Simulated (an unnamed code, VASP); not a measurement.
**One calculation of Hf2S, two programs**

File INCAR:

```
PREC = Accurate
ENCUT = 520
EDIFF = 1E-6
ISMEAR = 0
SIGMA = 0.15
LREAL = False
LASPH = True
NELM = 80
ALGO = Normal
ISIF = 2
LWAVE = False
LCHARG = False
GGA = PS
NBANDS = 35
```

Contents of KPOINTS:

```
Automatic mesh
0
Gamma
  18 18 4
```

The input POSCAR:

```
Hf2S
1.0
    3.2963330598      0.0000000000      0.0000000000
   -1.6481665299      2.8547081692      0.0000000000
    0.0000000000      0.0000000000     11.3143087672
Hf S
4 2
Direct
    0.6666666667      0.3333333333      0.8986176343
    0.3333333333      0.6666666667      0.3986176343
    0.6666666667      0.3333333333      0.6013823657
    0.3333333333      0.6666666667      0.1013823657
    0.0000000000      0.0000000000      0.7500000000
    0.0000000000      0.0000000000      0.2500000000
```

Input for the unnamed code:

```yaml
crystal:
  lattice:
    - [3.2963330598, 0.0, 0.0]
    - [-1.6481665299, 2.8547081692, 0.0]
    - [0.0, 0.0, 11.3143087672]
  atoms:
    - { symbol: Hf, position: [0.6666666667, 0.3333333333, 0.8986176343] }
    - { symbol: Hf, position: [0.3333333333, 0.6666666667, 0.3986176343] }
    - { symbol: Hf, position: [0.6666666667, 0.3333333333, 0.6013823657] }
    - { symbol: Hf, position: [0.3333333333, 0.6666666667, 0.1013823657] }
    - { symbol: S, position: [0.0, 0.0, 0.75] }
    - { symbol: S, position: [0.0, 0.0, 0.25] }
basis:
  ecutwfc: 420
kpoints:
  mp_grid: { grid: [18, 18, 4] }
hamiltonian:
  xc: pbesol
scf:
  occupations: { method: gaussian, width: 0.15 }
output:
  forces: true
  stress: true
  eigenvalues: true
  write_density: true
  write_potential: true
  elf: true
  volumetric_format: npy
```

Change from the starting cell: strain -0.015 along x and y, -0.030 along z.

Alike in both runs: task single point; functional PBEsol; k mesh 18 × 18 × 4; occupations gaussian, width 0.15 eV; no spin polarisation.

```csv
,VASP,unnamed code
version,VASP 6.6.1,unnamed code
potentials or method,"VASP PAW PBE potentials, release 64 (Hf_pv, S)","scalar-relativistic, plane waves, PAW"
plane-wave cutoff (eV),520,420
valence electrons in the cell,52,116
```

VASP gave:

```
gap on the k mesh at the Fermi level (eV)                     : none
pressure (GPa)                                                : 9.9
traceless stress, the component that is largest in VASP (GPa) : 3.39
rms of the force components (eV/Å)                            : 0.010
```

Estimate the unnamed code's values.

gap on the k mesh at the Fermi level (eV): none; pressure (GPa): 10.2; traceless stress, the component that is largest in VASP (GPa): 3.31; rms of the force components (eV/Å): 0.011.

VASP's potentials were made for PBE, not for PBEsol. Atom by atom the forces differ by 0.001 eV/Å (rms over components). A gap of «none» marks a metal or a gap that the smearing closes. VASP's potentials hold 52 valence electrons a cell and the unnamed code's 116, so a difference there can come from the potentials and not from the codes.

Neither program's run includes spin-orbit coupling.

How long it took:

|  | unnamed code | VASP |
| --- | --- | --- |
| wall time | 13 s | not given |
| run on | 2 threads | 1 core |
| processor | Intel Xeon 6975P-C (Granite Rapids) | Intel Xeon 6975P-C (Granite Rapids) |
| launch command | `dft run input.yaml --threads 2 --pin off --max-ram 5120MiB --backend cpu --events-out ev --progress --plain --runs-dir out` | `mpirun -np 1 vasp_std > vasp.out` |

Each time is that of a single run on a host shared with other jobs, which can slow it. A run may also have computed things that aren't shown. The unnamed code was a development build.
